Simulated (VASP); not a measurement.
# CdF2 (Fm-3m) in VASP: a series of runs

CdF2 is run at these levels: LDA; tasks: single point.

All numbers are computed with VASP 6.6.1; they aren't measurements. Logs are shortened: lines on timing, memory, paths and dates and some standing lists are left out, and cuts for length are marked.

## 1. The cell of the first run

Symmetry: Fm-3m, No. 225, cubic system. Conventional cell: a = 5.229 Å, b = 5.229 Å, c = 5.229 Å, α = 90.00°, β = 90.00°, γ = 90.00°. Cd (site symmetry m-3m) has 8 F at 2.26 Å within 3.0 Å. Within 3.0 Å of F (site symmetry -43m) lie 4 Cd at 2.26 Å and 6 F at 2.61 Å.

## 2. Single point, LDA

The input, INCAR:

```
  PREC = Accurate
  ENCUT = 520
  EDIFF = 1E-6
  ISMEAR = 0
  SIGMA = 0.01
  LREAL = False
  LASPH = True
  NELM = 100
  ALGO = Normal
  ISIF = 2
  LWAVE = False
  LCHARG = False
  NBANDS = 20
```

The input, KPOINTS:

```
Automatic mesh
0
Gamma
  8 8 8
```

The input, POSCAR:

```
CdF2
1.0
    0.0000000000      2.6146000000      2.6146000000
    2.6146000000      0.0000000000      2.6146000000
    2.6146000000      2.6146000000      0.0000000000
Cd F
1 2
Direct
    0.0000000000      0.0000000000      0.0000000000
    0.2500000000      0.2500000000      0.2500000000
    0.7500000000      0.7500000000      0.7500000000
```

Potentials or basis: VASP PAW LDA potentials, release 64 (Cd, F).

On the command line:

```console
$ cat potpaw_LDA.64/Cd/POTCAR potpaw_LDA.64/F/POTCAR > POTCAR
$ mpirun -np 1 vasp_std > vasp.out
```

OUTCAR:

```text
PREC = Accurate
   ENCUT = 520
   EDIFF = 1E-6
   ISMEAR = 0
   LREAL = False
   LASPH = True
   NELM = 100
   ISIF = 2

 ion  position               nearest neighbor table
   1  0.000  0.000  0.000-   2 2.26   3 2.26   3 2.26   3 2.26   3 2.26   2 2.26   2 2.26   2 2.26

   2  0.250  0.250  0.250-   1 2.26   1 2.26   1 2.26   1 2.26
   3  0.750  0.750  0.750-   1 2.26   1 2.26   1 2.26   1 2.26

  LATTYP: Found a face centered cubic cell.
 ALAT       =     5.2292000000

  Lattice vectors:

 A1 = (   0.0000000000,   2.6146000000,   2.6146000000)
 A2 = (   2.6146000000,   0.0000000000,   2.6146000000)
 A3 = (   2.6146000000,   2.6146000000,   0.0000000000)

Analysis of symmetry for initial positions (statically):
=====================================================================
 Subroutine PRICEL returns:
 Original cell was already a primitive cell.

 Routine SETGRP: Setting up the symmetry group for a
 face centered cubic supercell.

 Subroutine GETGRP returns: Found 48 space group operations
 (whereof 48 operations were pure point group operations)
 out of a pool of 48 trial point group operations.

The static configuration has the point symmetry O_h .

Analysis of symmetry for dynamics (positions and initial velocities):
=====================================================================
 Subroutine PRICEL returns:
 Original cell was already a primitive cell.

 Routine SETGRP: Setting up the symmetry group for a
 face centered cubic supercell.

 Subroutine GETGRP returns: Found 48 space group operations
 (whereof 48 operations were pure point group operations)
 out of a pool of 48 trial point group operations.

The dynamic configuration has the point symmetry O_h .

 Subroutine INISYM returns: Found 48 space group operations
 (whereof 48 operations are pure point group operations),
 and found     1 'primitive' translations

----------------------------------------------------------------------------------------

                                     Primitive cell

  volume of cell :      35.7475

  direct lattice vectors                    reciprocal lattice vectors
     0.000000000  2.614600000  2.614600000    -0.191233841  0.191233841  0.191233841
     2.614600000  0.000000000  2.614600000     0.191233841 -0.191233841  0.191233841
[... 76 lines left out ...]
   NGXF,Y,Z  is equivalent  to a cutoff of  25.18, 25.18, 25.18 a.u.
 SYSTEM =  unknown system
   PREC   = accura    normal or accurate (medium, high low for compatibility)
   ISTART =      0    job   : 0-new  1-cont  2-samecut
   ICHARG =      2    charge: 1-file 2-atom 10-const
   ISPIN  =      1    spin polarized calculation?
   LNONCOLLINEAR =      F non collinear calculations
   LSORBIT =      F    spin-orbit coupling
   LASPH  =      T    aspherical Exc in radial PAW
   ENCUT  =  520.0 eV  38.22 Ry    6.18 a.u.   6.88  6.88  6.88*2*pi/ulx,y,z
   NELM   =    100;   NELMIN=  2; NELMDL= -5     # of ELM steps
   EDIFF  = 0.1E-05   stopping-criterion for ELM
   LREAL  =      F    real-space projection
   EDIFFG = 0.1E-04   stopping-criterion for IOM
   NSW    =      0    number of steps for IOM
   IBRION =     -1    ionic relax: 0-MD 1-quasi-New 2-CG
   NFREE  =      0    steps in history (QN), initial steepest desc. (CG)
   ISIF   =      2    stress and relaxation
   ISYM   =      2    0-nonsym 1-usesym 2-fastsym
   POTIM  = 0.5000    time-step for ionic-motion
   TEBEG  =    0.0;   TEEND  =   0.0 temperature during run
   PSTRESS=    0.0 pullay stress
   NELECT =      26.0000    total number of electrons
   NUPDOWN=      -1.0000    fix difference up-down
   EMIN   =  10.00;   EMAX   =-10.00  energy-range for DOS
   EFERMI =   0.00;   METHOD = LEGACY
   ISMEAR =     0;   SIGMA  =   0.01  broadening in eV -4-tet -1-fermi 0-gaus
   EFERMI_NEDOS =   21; number of points for ismear=-14 and -15
   IALGO  =     38    algorithm
   IMIX   =      4    mixing-type and parameters
     AMIX     =   0.40;   BMIX     =  1.00
     AMIX_MAG =   1.60;   BMIX_MAG =  1.00
  volume/ion in A,a.u.               =      11.92        80.41
  Fermi-wavevector in a.u.,A,eV,Ry     =   1.472258  2.782165 29.491235  2.167545
  Thomas-Fermi vector in A             =   2.587295
   LORBIT       =      0    0 simple, 1 ext, 2 COOP (PROOUT), +10 PAW based schemes
   GGA     = CA    functional components
   LHFCALC =     F    Hartree Fock is set to
   AEXX    =    0.0000 exact exchange contribution
   IVDW    =     0    specifies the selected vdW correction
   LEPSILON=     F    determine dielectric tensor
   LRPA    =     F    only Hartree local field effects (RPA)
 non-spin polarized calculation
 Gauss-broadening in eV      SIGMA  =   0.01
  energy-cutoff  :      520.00
  volume of cell :       35.75
 maximum number of plane-waves:       982
   NGX = 13   NGY = 13   NGZ = 13

 number of electron      26.0000018 magnetization

 Free energy of the ion-electron system (eV)
  ---------------------------------------------------
  ext. energy  EPLUGINS =         0.00000000
  ---------------------------------------------------
  free energy    TOTEN  =       -12.69499161 eV

  energy without entropy =      -12.69499161  energy(sigma->0) =      -12.69499161

 E-fermi :  -0.7952     XC(G=0): -11.6202

 val. band max:       -0.9080135927   @ k =  -0.2500   0.5000   0.2500
 cond. band min:       2.2051390503   @ k =   0.0000   0.0000   0.0000
 fundamental gap:      3.1131526430
 Fermi energy:        -0.7952012031

 k-point     1 :       0.0000    0.0000    0.0000
  band No.  band energies     occupation
      1     -21.9260      2.00000
      2     -20.4512      2.00000
      3      -6.9334      2.00000
      4      -6.9334      2.00000
      5      -6.9334      2.00000
      6      -5.2129      2.00000
[... 541 lines left out ...]
     19      18.0452      0.00000
     20      21.6817      0.00000

 [... further k-points ...]
[... 5 lines left out ...]
  --------------------------------------------------------------------------------------
  -------------------------------------------------------------------------------------
  Total        1.5441270      1.5441270      1.5441270      0.0000000      0.0000000      0.0000000
  in kB       69.2066497     69.2066497     69.2066497      0.0000000      0.0000000      0.0000000
  external PRESSURE =      69.2066497 kB  Pullay stress =       0.0000000 kB

 VOLUME and BASIS-vectors are now :
 -----------------------------------------------------------------------------
  energy-cutoff  :      520.00
  volume of cell :       35.75
      direct lattice vectors                 reciprocal lattice vectors
     0.000000000  2.614600000  2.614600000    -0.191233841  0.191233841  0.191233841
     2.614600000  0.000000000  2.614600000     0.191233841 -0.191233841  0.191233841
     2.614600000  2.614600000  0.000000000     0.191233841  0.191233841 -0.191233841

 POSITION                                       TOTAL-FORCE (eV/Angst)
 -----------------------------------------------------------------------------------
      0.00000      0.00000      0.00000         0.000000     -0.000000     -0.000000
      1.30730      1.30730      1.30730         0.000000     -0.000000      0.000000
      3.92190      3.92190      3.92190        -0.000000      0.000000     -0.000000
 -----------------------------------------------------------------------------------
    total drift:                                0.000000      0.000000      0.000000

  FREE ENERGIE OF THE ION-ELECTRON SYSTEM (eV)
  ---------------------------------------------------
  free  energy   TOTEN  =       -12.6949916128 eV

  energy  without entropy=      -12.6949916128  energy(sigma->0) =      -12.69499161
```

OSZICAR:

```text
N       E                     dE             d eps       ncg     rms          rms(c)
DAV:   1     0.195257805468E+03    0.19526E+03   -0.15712E+04  1200   0.135E+03
DAV:   2    -0.566888905607E+01   -0.20093E+03   -0.19185E+03  1224   0.349E+02
DAV:   3    -0.141345350981E+02   -0.84656E+01   -0.84414E+01  1324   0.773E+01
DAV:   4    -0.141726680693E+02   -0.38133E-01   -0.38130E-01  1256   0.537E+00
DAV:   5    -0.141727985014E+02   -0.13043E-03   -0.13043E-03  1320   0.285E-01    0.116E+01
DAV:   6    -0.127113067106E+02    0.14615E+01   -0.32755E+00  1488   0.334E+01    0.885E+00
DAV:   7    -0.127230741769E+02   -0.11767E-01   -0.65958E-01  1192   0.756E+00    0.503E+00
DAV:   8    -0.127017015916E+02    0.21373E-01   -0.10783E-01  1248   0.314E+00    0.635E-01
DAV:   9    -0.126947217961E+02    0.69798E-02   -0.22666E-02  1440   0.218E+00    0.877E-02
DAV:  10    -0.126949791384E+02   -0.25734E-03   -0.23517E-03  1204   0.456E-01    0.650E-02
DAV:  11    -0.126949918852E+02   -0.12747E-04   -0.35967E-05  1288   0.637E-02    0.172E-02
DAV:  12    -0.126949916128E+02    0.27235E-06   -0.41622E-06  1204   0.190E-02
   1 F= -.12694992E+02 E0= -.12694992E+02  d E =-.354186E-59
```

It took 7.4 s on 1 thread of Intel Xeon 6975P-C (Granite Rapids), shared host; peak memory 0.14 GiB.

Results:

```yaml
Free_energy: -12.6950 eV
Pressure: 6.9 GPa
Band_gap_on_the_k_mesh: 3.11 eV, indirect (least direct gap 3.46 eV)
```

## 3. Single point, LDA

This run uses another cell than the first one, of 12.73 Å³/atom, 1.069 times its volume.

The input, INCAR:

```
ALGO = Normal
EDIFF = 1E-6
ENCUT = 520
ISIF = 2
ISMEAR = 0
LASPH = T
LCHARG = T
LELF = T
LREAL = F
LVHAR = T
LWAVE = F
NBANDS = 20
NELM = 60
PREC = Accurate
SIGMA = 0.01
```

The input, KPOINTS:

```
k-points
0
Gamma
  8 8 8
```

The input, POSCAR:

```
CdF2
1.0
    0.0000000000      2.6731000000      2.6731000000
    2.6731000000      0.0000000000      2.6731000000
    2.6731000000      2.6731000000      0.0000000000
Cd F
1 2
Direct
    0.0000000000      0.0000000000      0.0000000000
    0.2500000000      0.2500000000      0.2500000000
    0.7500000000      0.7500000000      0.7500000000
```

Potentials or basis: VASP PAW LDA potentials, release 64 (Cd, F).

On the command line:

```console
$ cat potpaw_LDA.64/Cd/POTCAR potpaw_LDA.64/F/POTCAR > POTCAR
$ mpirun -np 1 vasp_std > vasp.out
```

Wall time 8.2 s (1 thread of Intel Xeon 6975P-C (Granite Rapids), shared host); peak memory 0.15 GiB.

It converged, with:

```
Free energy            : -12.7334 eV
Pressure               : -2.2 GPa
Band gap on the k mesh : 2.88 eV, indirect (least direct gap 3.33 eV)
```

Levels at points of the mesh, in eV from the valence-band top:
| k point | band 11 | band 12 | band 13 | band 14 | band 15 | band 16 |
| --- | --- | --- | --- | --- | --- | --- |
| (0.00, 0.00, 0.00) | -0.45 | -0.45 | -0.45 | 2.88 | 12.41 | 12.41 |
| (0.50, 0.00, 0.00) | -1.99 | -0.37 | -0.37 | 7.12 | 8.86 | 14.34 |
| (0.50, 0.50, 0.00) | -0.57 | -0.09 | -0.09 | 7.94 | 9.46 | 11.49 |

A k mesh can miss the band edges. A hybrid or GW would open this gap; LDA tends to underestimate it.
